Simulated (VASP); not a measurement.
# Zn (P6_3/mmc) in VASP: notebook, part 2 of 2

VASP 6.6.1. The steps go on from the part before.

## (4) Single point, LDA (14.69 Å³/atom)

This run uses another cell than the first one, of 14.69 Å³/atom.

Contents of INCAR:

```
ALGO     = Normal         # electronic algorithm
EDIFF    = 1E-6           # SCF threshold, eV
ENCUT    = 520            # plane-wave cutoff, eV
GGA      = CA             # functional
ISIF     = 2              # what is computed and relaxed
ISMEAR   = -1             # smearing method
LASPH    = T              # aspherical terms in the spheres
LCHARG   = T              # write CHGCAR
LELF     = T              # ELF
LREAL    = F              # projectors in reciprocal space
LVHAR    = T            
LWAVE    = F              # write WAVECAR
NBANDS   = 32             # bands
NELM     = 60             # most SCF steps
PREC     = Accurate       # precision mode
SIGMA    = 0.1            # smearing width, eV
```

Contents of KPOINTS:

```
k-points
0
Gamma
  16 16 4
```

Contents of POSCAR:

```
Zn
1.0
    2.6336525457      0.0000000000      0.0000000000
   -1.3168262728      2.2808100093      0.0000000000
    0.0000000000      0.0000000000      9.7848160023
Zn
4
Direct
    0.0000000000      1.0000000000      0.0000000000
    0.0000000000      0.0000000000      0.5000000000
    0.3333333333      0.6666666667      0.2500000000
    0.6666666667      0.3333333333      0.7500000000
```

Potentials or basis: VASP PAW LDA potentials, release 64 (Zn).

On the command line:

```console
> cat potpaw_LDA.64/Zn/POTCAR > POTCAR
> mpirun -np 1 vasp_std > vasp.out
```

OUTCAR:

```text
EDIFF = 1E-6
   ENCUT = 520
   GGA = CA
   ISIF = 2
   ISMEAR = -1
   LASPH = T
   LREAL = F
   NELM = 60
   PREC = Accurate

 ion  position               nearest neighbor table
   1  0.000  0.000  0.000-   3 2.88   4 2.88   3 2.88   4 2.88   4 2.88   3 2.88
   2  0.000  0.000  0.500-   3 2.88   4 2.88   3 2.88   4 2.88   4 2.88   3 2.88
   3  0.333  0.667  0.250-   1 2.88   2 2.88   1 2.88   2 2.88   1 2.88   2 2.88
   4  0.667  0.333  0.750-   1 2.88   2 2.88   1 2.88   2 2.88   1 2.88   2 2.88

  LATTYP: Found a hexagonal cell.
 ALAT       =     2.6336525457
 C/A-ratio  =     3.7153025437

  Lattice vectors:

 A1 = (   2.6336525457,   0.0000000000,   0.0000000000)
 A2 = (  -1.3168262728,   2.2808100093,   0.0000000000)
 A3 = (   0.0000000000,   0.0000000000,   9.7848160023)

Analysis of symmetry for initial positions (statically):
=====================================================================
 Subroutine PRICEL returns:
 Original cell was already a primitive cell.

 Routine SETGRP: Setting up the symmetry group for a
 hexagonal supercell.

 Subroutine GETGRP returns: Found 24 space group operations
 (whereof 12 operations were pure point group operations)
 out of a pool of 24 trial point group operations.

The static configuration has the point symmetry D_3d.
 The point group associated with its full space group is D_6h.

Analysis of symmetry for dynamics (positions and initial velocities):
=====================================================================
 Subroutine PRICEL returns:
 Original cell was already a primitive cell.

 Routine SETGRP: Setting up the symmetry group for a
 hexagonal supercell.

 Subroutine GETGRP returns: Found 24 space group operations
 (whereof 12 operations were pure point group operations)
 out of a pool of 24 trial point group operations.

The dynamic configuration has the point symmetry D_3d.
 The point group associated with its full space group is D_6h.

 Subroutine INISYM returns: Found 24 space group operations
 (whereof 12 operations are pure point group operations),
 and found     1 'primitive' translations

----------------------------------------------------------------------------------------

                                     Primitive cell

  volume of cell :      58.7760

  direct lattice vectors                    reciprocal lattice vectors
     2.633652546  0.000000000  0.000000000     0.379700808  0.219220364  0.000000000
    -1.316826273  2.280810009  0.000000000     0.000000000  0.438440728  0.000000000
     0.000000000  0.000000000  9.784816002     0.000000000  0.000000000  0.102199162

  length of vectors
     2.633652546  2.633652546  9.784816002     0.438440728  0.438440728  0.102199162

  position of ions in fractional coordinates (direct lattice)
     0.000000000  0.000000000  0.000000000
     0.000000000  0.000000000  0.500000000
     0.333333333  0.666666667  0.250000000
     0.666666667  0.333333333  0.750000000

  ion indices of the primitive-cell ions
   primitive index   ion index
                 1           1
[... 20 lines left out ...]
     0.027402545  0.027402545  0.025549791

  Shift w.r.t. Gamma in fractional coordinates (k-lattice)
     0.000000000  0.000000000  0.000000000

 Subroutine IBZKPT returns following result:
 ===========================================

 Found     90 irreducible k-points:

 Following reciprocal coordinates:
            Coordinates               Weight
  0.000000  0.000000  0.000000      1.000000
  0.062500  0.000000  0.000000      6.000000
  0.125000  0.000000  0.000000      6.000000
  0.187500  0.000000  0.000000      6.000000
  0.250000  0.000000  0.000000      6.000000
  0.312500  0.000000  0.000000      6.000000
[... 16 lines left out ...]
  0.187500  0.187500  0.000000      6.000000
  0.250000  0.187500  0.000000     12.000000
 [... further k-points ...]
   k-points           NKPTS =     90   k-points in BZ     NKDIM =     90   number of bands    NBANDS=     32
   number of dos      NEDOS =    301   number of ions     NIONS =      4
   total plane-waves  NPLWV =  32000
   dimension x,y,z NGX =    20 NGY =   20 NGZ =   80
   dimension x,y,z NGXF=    40 NGYF=   40 NGZF=  160
   ions per type =               4
   NGX,Y,Z   is equivalent  to a cutoff of  12.62, 12.62, 13.59 a.u.
   NGXF,Y,Z  is equivalent  to a cutoff of  25.25, 25.25, 27.18 a.u.
 SYSTEM =  unknown system
   PREC   = accura    normal or accurate (medium, high low for compatibility)
   ISTART =      0    job   : 0-new  1-cont  2-samecut
   ICHARG =      2    charge: 1-file 2-atom 10-const
   ISPIN  =      1    spin polarized calculation?
   LNONCOLLINEAR =      F non collinear calculations
   LSORBIT =      F    spin-orbit coupling
   LASPH  =      T    aspherical Exc in radial PAW
   ENCUT  =  520.0 eV  38.22 Ry    6.18 a.u.   4.90  4.90 18.19*2*pi/ulx,y,z
   NELM   =     60;   NELMIN=  2; NELMDL= -5     # of ELM steps
   EDIFF  = 0.1E-05   stopping-criterion for ELM
   LREAL  =      F    real-space projection
   EDIFFG = 0.1E-04   stopping-criterion for IOM
   NSW    =      0    number of steps for IOM
   IBRION =     -1    ionic relax: 0-MD 1-quasi-New 2-CG
   NFREE  =      0    steps in history (QN), initial steepest desc. (CG)
   ISIF   =      2    stress and relaxation
   ISYM   =      2    0-nonsym 1-usesym 2-fastsym
   POTIM  = 0.5000    time-step for ionic-motion
   TEBEG  =    0.0;   TEEND  =   0.0 temperature during run
   PSTRESS=    0.0 pullay stress
   NELECT =      48.0000    total number of electrons
   NUPDOWN=      -1.0000    fix difference up-down
   EMIN   =  10.00;   EMAX   =-10.00  energy-range for DOS
   EFERMI =   0.00;   METHOD = LEGACY
   ISMEAR =    -1;   SIGMA  =   0.10  broadening in eV -4-tet -1-fermi 0-gaus
   EFERMI_NEDOS =   21; number of points for ismear=-14 and -15
   IALGO  =     38    algorithm
   IMIX   =      4    mixing-type and parameters
     AMIX     =   0.40;   BMIX     =  1.00
     AMIX_MAG =   1.60;   BMIX_MAG =  1.00
  volume/ion in A,a.u.               =      14.69        99.16
  Fermi-wavevector in a.u.,A,eV,Ry     =   1.530225  2.891705 31.859227  2.341587
  Thomas-Fermi vector in A             =   2.637737
   LORBIT       =      0    0 simple, 1 ext, 2 COOP (PROOUT), +10 PAW based schemes
   GGA     = CA    functional components
   LHFCALC =     F    Hartree Fock is set to
   AEXX    =    0.0000 exact exchange contribution
   IVDW    =     0    specifies the selected vdW correction
   LEPSILON=     F    determine dielectric tensor
   LRPA    =     F    only Hartree local field effects (RPA)
 non-spin polarized calculation
  energy-cutoff  :      520.00
  volume of cell :       58.78
 maximum number of plane-waves:      1610
 NGX is ok and might be reduce to    20

 number of electron      47.9999966 magnetization

 Free energy of the ion-electron system (eV)
  ---------------------------------------------------
  ext. energy  EPLUGINS =         0.00000000
  ---------------------------------------------------
  free energy    TOTEN  =        -7.41754401 eV

  energy without entropy =       -7.39547845  energy(sigma->0) =       -7.40651123

 E-fermi :   3.1363     XC(G=0): -12.0697

 val. band max:        3.0991056338   @ k =   0.5000   0.0000   0.0000
 cond. band min:       3.1496597303   @ k =   0.3750   0.2500   0.0000
 fundamental gap:      0.0505540965
 Fermi energy:         3.1362949406

 k-point     1 :       0.0000    0.0000    0.0000
  band No.  band energies     occupation
      1      -7.5507      2.00000
      2      -6.2537      2.00000
      3      -6.2513      2.00000
      4      -5.7039      2.00000
      5      -4.9632      2.00000
      6      -4.7263      2.00000
[... 829 lines left out ...]
     31      10.2928      0.00000
     32      11.5525      0.00000

 [... further k-points ...]

------------------------ aborting loop because EDIFF is reached ----------------------------------------

  FORCE on cell =-STRESS in cart. coord.  units (eV):
  Direction    XX          YY          ZZ          XY          YZ          ZX
  --------------------------------------------------------------------------------------
  -------------------------------------------------------------------------------------
  Total       -2.3005735     -2.3005735     -1.8211599     -0.0000000      0.0000000      0.0000000
  in kB      -62.7113926    -62.7113926    -49.6430433     -0.0000000      0.0000000      0.0000000
  external PRESSURE =     -58.3552761 kB  Pullay stress =       0.0000000 kB

 VOLUME and BASIS-vectors are now :
 -----------------------------------------------------------------------------
  energy-cutoff  :      520.00
  volume of cell :       58.78
      direct lattice vectors                 reciprocal lattice vectors
     2.633652546  0.000000000  0.000000000     0.379700808  0.219220364  0.000000000
    -1.316826273  2.280810009  0.000000000     0.000000000  0.438440728  0.000000000
     0.000000000  0.000000000  9.784816002     0.000000000  0.000000000  0.102199162

 POSITION                                       TOTAL-FORCE (eV/Angst)
 -----------------------------------------------------------------------------------
      0.00000      0.00000      0.00000         0.000000      0.000000      0.000000
      0.00000      0.00000      4.89241         0.000000      0.000000      0.000000
     -0.00000      1.52054      2.44620         0.000000     -0.000000     -0.000000
      1.31683      0.76027      7.33861        -0.000000      0.000000      0.000000
 -----------------------------------------------------------------------------------
    total drift:                                0.000000     -0.000000      0.000000

  FREE ENERGIE OF THE ION-ELECTRON SYSTEM (eV)
  ---------------------------------------------------
  free  energy   TOTEN  =        -7.4175440063 eV

  energy  without entropy=       -7.3954784545  energy(sigma->0) =       -7.40651123
```

Run time: 2.2 min. Hardware: 1 thread of Intel Xeon Platinum 8259CL at 2.50GHz (Skylake/Cascade Lake), shared host; peak memory 0.23 GiB.

What came out:

| Property | Result |
| --- | --- |
| Free energy | -7.4175 eV |
| Pressure | -5.8 GPa |
| Band gap on the k mesh | zero (bands 24 and 25 overlap by 4.36 eV) |

Caveat: the cell stands under tension.

## (5) Overview

```csv
cell,gap on the mesh (eV),pressure (GPa)
"a = 2.567, b = 2.567, c = 9.537 Å, angles 90.0, 90.0, 120.0°, 4 atoms",none,0.7
"a = 2.601, b = 2.601, c = 9.662 Å, angles 90.0, 90.0, 120.0°, 4 atoms",none,-3.1
"a = 2.634, b = 2.634, c = 9.785 Å, angles 90.0, 90.0, 120.0°, 4 atoms",none,-5.8
```

Alike in all rows: task single point; level LDA; potentials or basis VASP PAW LDA potentials, release 64 (Zn); no spin polarisation; k mesh 16 × 16 × 4; cutoff (eV) 520; smearing fermi-dirac 0.1 eV.

Caveats: the cell stands under tension (at least some runs).

Absolute energies hang on the potentials; compare differences alone.

The gap in the log of VASP goes by the Fermi energy; the results here count the filled bands.